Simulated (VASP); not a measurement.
# In7GaP8 (P1) in VASP: a series of runs

Runs on In7GaP8. Level: PBEsol. Tasks: single point.

Program: VASP 6.6.1. These are calculated values, not measurements. Logs are shortened: lines on timing, memory, paths and dates and some standing lists are left out, and cuts for length are marked.

### 1 The cell of the first run

The typed cell holds 16 atoms: a = 11.651 Å, b = 5.825 Å, c = 5.825 Å, α = 90.00°, β = 90.00°, γ = 90.00°.

### 2 Single point, PBEsol

File INCAR:

```
PREC = Accurate
ENCUT = 520
EDIFF = 1E-7
ISMEAR = -1
SIGMA = 0.05
LREAL = Auto
LASPH = True
NELM = 100
ALGO = Normal
ISIF = 2
LWAVE = False
LCHARG = True
GGA = PS
LELF = True
LVHAR = True
NBANDS = 86
```

File KPOINTS:

```
regular mesh
0
Gamma
  1 1 1
```

File POSCAR:

```
In7GaP8
1.0
   11.6505350000      0.0000000000      0.0000000000
    0.0000000000      5.8252670000      0.0000000000
    0.0000000000      0.0000000000      5.8252670000
In P Ga
7 8 1
Direct
    0.0063910000      0.0091680000      0.0088380000
    0.4961570000      0.9734480000      0.9878120000
    0.2472040000      0.5204220000      0.9979650000
    0.7584710000      0.4996280000      0.0110370000
    0.2561290000      0.0014590000      0.4938230000
    0.7441980000      0.0218690000      0.5098050000
    0.0014390000      0.4921940000      0.5138770000
    0.1258960000      0.2216760000      0.2529180000
    0.6145790000      0.2717470000      0.2445690000
    0.3748150000      0.7724550000      0.2486550000
    0.8669370000      0.7552160000      0.2560500000
    0.3680530000      0.2283280000      0.7495550000
    0.8645970000      0.2506370000      0.7415200000
    0.1216410000      0.7626950000      0.7489500000
    0.6313410000      0.7594850000      0.7481720000
    0.4955570000      0.4999840000      0.5085200000
```

Potentials or basis: VASP PAW PBE potentials, release 64 (In_d, P, Ga_d).

Run with:

```bash
$ cat potpaw_PBE.64/In_d/POTCAR potpaw_PBE.64/P/POTCAR potpaw_PBE.64/Ga_d/POTCAR > POTCAR
$ mpirun -np 1 vasp_gam > vasp.out
```

OUTCAR:

```text
PREC = Accurate
   ENCUT = 520
   EDIFF = 1E-7
   ISMEAR = -1
   LREAL = Auto
   LASPH = True
   NELM = 100
   ISIF = 2
   GGA = PS

 ion  position               nearest neighbor table
   1  0.006  0.009  0.009-   8 2.34  14 2.48  11 2.63  13 2.67   3 4.00
   2  0.496  0.973  0.988-  10 2.38  15 2.45  12 2.52   9 2.68   3 3.92   5 4.02   6 4.02
   3  0.247  0.520  0.998-  14 2.50  10 2.55  12 2.64   8 2.69   2 3.92   1 4.00   7 4.02
   4  0.758  0.500  0.011-  11 2.42  13 2.47   9 2.53  15 2.61
   5  0.256  0.001  0.494-  12 2.38  10 2.39   8 2.43  14 2.57   2 4.02
   6  0.744  0.022  0.510-  13 2.36  15 2.45  11 2.58   9 2.61   2 4.02
   7  0.001  0.492  0.514-  13 2.51  14 2.51   8 2.63  11 2.66   3 4.02
   8  0.126  0.222  0.253-   1 2.34   5 2.43   7 2.63   3 2.69
   9  0.615  0.272  0.245-  16 2.46   4 2.53   6 2.61   2 2.68
  10  0.375  0.772  0.249-   2 2.38   5 2.39   3 2.55  16 2.61
  11  0.867  0.755  0.256-   4 2.42   6 2.58   1 2.63   7 2.66
  12  0.368  0.228  0.750-   5 2.38   2 2.52  16 2.59   3 2.64
  13  0.865  0.251  0.742-   6 2.36   4 2.47   7 2.51   1 2.67
  14  0.122  0.763  0.749-   1 2.48   3 2.50   7 2.51   5 2.57
  15  0.631  0.759  0.748-   2 2.45   6 2.45  16 2.60   4 2.61
  16  0.496  0.500  0.509-   9 2.46  12 2.59  15 2.60  10 2.61

  LATTYP: Found a simple tetragonal cell.
 ALAT       =     5.8252670000
 C/A-ratio  =     2.0000001717

  Lattice vectors:

 A1 = (   0.0000000000,   5.8252670000,   0.0000000000)
 A2 = (   0.0000000000,   0.0000000000,   5.8252670000)
 A3 = (  11.6505350000,   0.0000000000,   0.0000000000)

Analysis of symmetry for initial positions (statically):
=====================================================================
 Subroutine PRICEL returns:
 Original cell was already a primitive cell.

 Routine SETGRP: Setting up the symmetry group for a
 simple tetragonal supercell.

 Subroutine GETGRP returns: Found  1 space group operations
 (whereof  1 operations were pure point group operations)
 out of a pool of 16 trial point group operations.

The static configuration has the point symmetry C_1 .

Analysis of symmetry for dynamics (positions and initial velocities):
=====================================================================
 Subroutine PRICEL returns:
 Original cell was already a primitive cell.

 Routine SETGRP: Setting up the symmetry group for a
 simple tetragonal supercell.

 Subroutine GETGRP returns: Found  1 space group operations
 (whereof  1 operations were pure point group operations)
 out of a pool of 16 trial point group operations.
[... 110 lines left out ...]
   NFREE  =      0    steps in history (QN), initial steepest desc. (CG)
   ISIF   =      2    stress and relaxation
   ISYM   =      2    0-nonsym 1-usesym 2-fastsym
   POTIM  = 0.5000    time-step for ionic-motion
   TEBEG  =    0.0;   TEEND  =   0.0 temperature during run
   PSTRESS=    0.0 pullay stress
   NELECT =     144.0000    total number of electrons
   NUPDOWN=      -1.0000    fix difference up-down
   EMIN   =  10.00;   EMAX   =-10.00  energy-range for DOS
   EFERMI =   0.00;   METHOD = LEGACY
   ISMEAR =    -1;   SIGMA  =   0.05  broadening in eV -4-tet -1-fermi 0-gaus
   EFERMI_NEDOS =   21; number of points for ismear=-14 and -15
   IALGO  =     38    algorithm
   IMIX   =      4    mixing-type and parameters
     AMIX     =   0.40;   BMIX     =  1.00
     AMIX_MAG =   1.60;   BMIX_MAG =  1.00
  volume/ion in A,a.u.               =      24.71       166.75
  Fermi-wavevector in a.u.,A,eV,Ry     =   1.169149  2.209371 18.597927  1.366909
  Thomas-Fermi vector in A             =   2.305626
   LORBIT       =      0    0 simple, 1 ext, 2 COOP (PROOUT), +10 PAW based schemes
   GGA     = PS    functional components
   LHFCALC =     F    Hartree Fock is set to
   AEXX    =    0.0000 exact exchange contribution
   IVDW    =     0    specifies the selected vdW correction
   LEPSILON=     F    determine dielectric tensor
   LRPA    =     F    only Hartree local field effects (RPA)
 non-spin polarized calculation
  energy-cutoff  :      520.00
  volume of cell :      395.35
 maximum number of plane-waves:      5368
 NGX is ok and might be reduce to    90

 number of electron     143.9999985 magnetization

 Free energy of the ion-electron system (eV)
  ---------------------------------------------------
  ext. energy  EPLUGINS =         0.00000000
  ---------------------------------------------------
  free energy    TOTEN  =       -67.14537708 eV

  energy without entropy =      -67.12783820  energy(sigma->0) =      -67.13660764

 E-fermi :   5.4776     XC(G=0):  -9.4379

 val. band max:        5.2703251273   @ k =   0.0000   0.0000   0.0000
 cond. band min:       5.6811130841   @ k =   0.0000   0.0000   0.0000
 fundamental gap:      0.4107879568
 Fermi energy:         5.4775821156

 k-point     1 :       0.0000    0.0000    0.0000
  band No.  band energies     occupation
      1      -9.5890      2.00000
      2      -9.5689      2.00000
      3      -9.5407      2.00000
      4      -9.5272      2.00000
      5      -9.5256      2.00000
      6      -9.4823      2.00000
[... 76 lines left out ...]
     83       8.2179      0.00000
     84       8.8362      0.00000
 [bands above 84 left out]

------------------------ aborting loop because EDIFF is reached ----------------------------------------

  FORCE on cell =-STRESS in cart. coord.  units (eV):
  Direction    XX          YY          ZZ          XY          YZ          ZX
  --------------------------------------------------------------------------------------
  -------------------------------------------------------------------------------------
  Total       -7.4985464     13.7300222     16.1060739      2.5885108      3.9573239      1.1879347
  in kB      -30.3885604     55.6421983     65.2713700     10.4901819     16.0374249      4.8142163
  external PRESSURE =      30.1750026 kB  Pullay stress =       0.0000000 kB

 VOLUME and BASIS-vectors are now :
 -----------------------------------------------------------------------------
  energy-cutoff  :      520.00
  volume of cell :      395.35
      direct lattice vectors                 reciprocal lattice vectors
    11.650535000  0.000000000  0.000000000     0.085832968  0.000000000  0.000000000
     0.000000000  5.825267000  0.000000000     0.000000000  0.171665951  0.000000000
     0.000000000  0.000000000  5.825267000     0.000000000  0.000000000  0.171665951

 POSITION                                       TOTAL-FORCE (eV/Angst)
 -----------------------------------------------------------------------------------
      0.07446      0.05341      0.05148        -1.794058     -0.825955     -0.727358
      5.78049      5.67059      5.75427         0.848801      1.452000      0.110846
      2.88006      3.03160      5.81341         0.091656     -0.976912      0.278550
      8.83659      2.91047      0.06429        -0.941878      0.116900     -0.327966
      2.98404      0.00850      2.87665        -0.807990     -0.298436      0.308614
      8.67030      0.12739      2.96975        -0.760408     -0.517341     -1.550210
[... 8 lines left out ...]
      7.35546      4.42420      4.35830        -0.741344     -1.426677     -0.326272
      5.77350      2.91254      2.96226         0.315063      0.064090     -0.221806
 -----------------------------------------------------------------------------------
    total drift:                               -0.002875     -0.006272     -0.012896

  FREE ENERGIE OF THE ION-ELECTRON SYSTEM (eV)
  ---------------------------------------------------
  free  energy   TOTEN  =       -67.1453770756 eV

  energy  without entropy=      -67.1278381961  energy(sigma->0) =      -67.13660764
```

OSZICAR:

```text
N       E                     dE             d eps       ncg     rms          rms(c)
DAV:   1     0.206038563535E+04    0.20604E+04   -0.67261E+04   188   0.240E+03
DAV:   2     0.406773216885E+03   -0.16536E+04   -0.16005E+04   172   0.697E+02
DAV:   3    -0.121053902627E+02   -0.41888E+03   -0.39069E+03   200   0.278E+02
DAV:   4    -0.680229178120E+02   -0.55918E+02   -0.51974E+02   208   0.941E+01
DAV:   5    -0.710696768946E+02   -0.30468E+01   -0.30280E+01   208   0.206E+01    0.205E+01
DAV:   6    -0.674347919568E+02    0.36349E+01   -0.82857E+00   232   0.230E+01    0.831E+00
DAV:   7    -0.671436205310E+02    0.29117E+00   -0.38463E+00   240   0.824E+00    0.364E+00
DAV:   8    -0.671348514475E+02    0.87691E-02   -0.41678E-01   224   0.478E+00    0.179E+00
DAV:   9    -0.671467473949E+02   -0.11896E-01   -0.42760E-02   232   0.128E+00    0.797E-01
DAV:  10    -0.671443480556E+02    0.23993E-02   -0.10905E-02   240   0.869E-01    0.590E-01
DAV:  11    -0.671454117284E+02   -0.10637E-02   -0.33835E-03   224   0.305E-01    0.113E-01
DAV:  12    -0.671453439541E+02    0.67774E-04   -0.56998E-04   256   0.125E-01    0.137E-01
DAV:  13    -0.671453747188E+02   -0.30765E-04   -0.89189E-05   224   0.506E-02    0.610E-02
DAV:  14    -0.671453764526E+02   -0.17338E-05   -0.24691E-05   232   0.289E-02    0.252E-02
DAV:  15    -0.671453771798E+02   -0.72715E-06   -0.57742E-06   264   0.152E-02    0.179E-02
DAV:  16    -0.671453769852E+02    0.19462E-06   -0.12263E-06   192   0.598E-03    0.438E-03
DAV:  17    -0.671453770756E+02   -0.90429E-07   -0.14852E-07   120   0.243E-03
   1 F= -.67145377E+02 E0= -.67136608E+02  d E =-.175389E-01
```

Wall time 68 s (1 thread of Intel Xeon Platinum 8488C (Sapphire Rapids), shared host); peak memory 0.44 GiB.

What came out:

```
Free energy   : -67.1454 eV
Pressure      : 3.0 GPa
Largest force : 2.418 eV/Å
```

Forces on the atoms (eV/Å):
```
In  -1.794 -0.826 -0.727
In   0.849  1.452  0.111
In   0.092 -0.977  0.279
In  -0.942  0.117 -0.328
In  -0.808 -0.298  0.309
In  -0.760 -0.517 -1.550
In  -0.328  0.195 -0.805
P    0.414  2.350  0.392
P   -0.488 -0.382  0.408
P    0.392 -2.221  0.823
P    1.133  0.537  0.459
P    0.876  1.940  0.241
P    1.389  0.229  1.255
P    0.403 -0.235 -0.317
P   -0.741 -1.427 -0.326
Ga   0.315  0.064 -0.222
```

Stress tensor (GPa, compression positive):
```
-3.04  1.05  0.48
 1.05  5.56  1.60
 0.48  1.60  6.53
```

Caveat: the k points lie up to 1.08 Å⁻¹ apart, too coarse for converged energies, forces and pressures; the PAW data sets were made with another functional, which shifts forces and pressure a little; spin-orbit coupling is left out, which moves the levels of the heavy elements.

### 3 Single point, PBEsol

File INCAR:

```
SYSTEM = In7GaP8
PREC = Accurate ; ENCUT = 520
EDIFF = 1E-7 ; ISMEAR = -1
SIGMA = 0.05 ; LREAL = Auto
LASPH = .TRUE. ; NELM = 100
ALGO = Normal ; ISIF = 2
LWAVE = .FALSE. ; LCHARG = .FALSE.
GGA = PS ; NBANDS = 86
NELECT = 145.0
```

File KPOINTS:

```
Automatic mesh
0
G
  1 1 2
  0 0 0
```

POSCAR is that of step 2.

Potentials or basis: VASP PAW PBE potentials, release 64 (In_d, P, Ga_d).

Run with:

```bash
$ cat potpaw_PBE.64/In_d/POTCAR potpaw_PBE.64/P/POTCAR potpaw_PBE.64/Ga_d/POTCAR > POTCAR
$ mpirun -np 1 vasp_std > vasp.out
```

Run time: 2.1 min. Hardware: 1 thread of Intel Xeon Platinum 8488C (Sapphire Rapids), shared host; peak memory 0.46 GiB.

It converged, with:

```yaml
Free_energy: -65.8680 eV
Largest_force: 2.437 eV/Å
```

Forces on the atoms (eV/Å):
```
In  -1.904 -0.797 -0.779
In   0.877  1.386 -0.049
In   0.098 -0.952  0.231
In  -0.987  0.123 -0.339
In  -0.877 -0.344  0.345
In  -0.775 -0.501 -1.536
In  -0.238  0.183 -0.752
P    0.423  2.355  0.418
P   -0.397 -0.315  0.393
P    0.361 -2.297  0.730
P    1.188  0.549  0.493
P    0.962  2.007  0.338
P    1.556  0.222  1.203
P    0.345 -0.289 -0.344
P   -0.723 -1.458 -0.281
Ga   0.091  0.127 -0.074
```

Levels at points of the mesh, in eV from the Fermi level:
```csv
k point,band 68,band 69,band 70,band 71,band 72,band 73,band 74,band 75,band 76,band 77
"(0.00, 0.00, 0.00)",-2.38,-2.30,-1.04,-0.94,-0.83,-0.38,0.40,0.45,0.59,0.61
"(0.00, 0.00, 0.50)",-2.34,-2.12,-1.98,-1.92,-1.87,1.08,1.28,1.63,1.72,1.89
```

Caveat: the k points lie up to 1.08 Å⁻¹ apart, too coarse for converged energies and pressures of a metal; the cell carries a net charge on a neutralising background, which shifts energy and pressure; the cell is charged against a uniform background, so pressure and absolute levels hang on convention; the PAW data sets were made with another functional, which shifts forces and pressure a little; spin-orbit coupling is left out, which moves the levels of the heavy elements; an odd number of electrons without spin polarisation forces a metal; a magnetic or distorted state may lie lower.
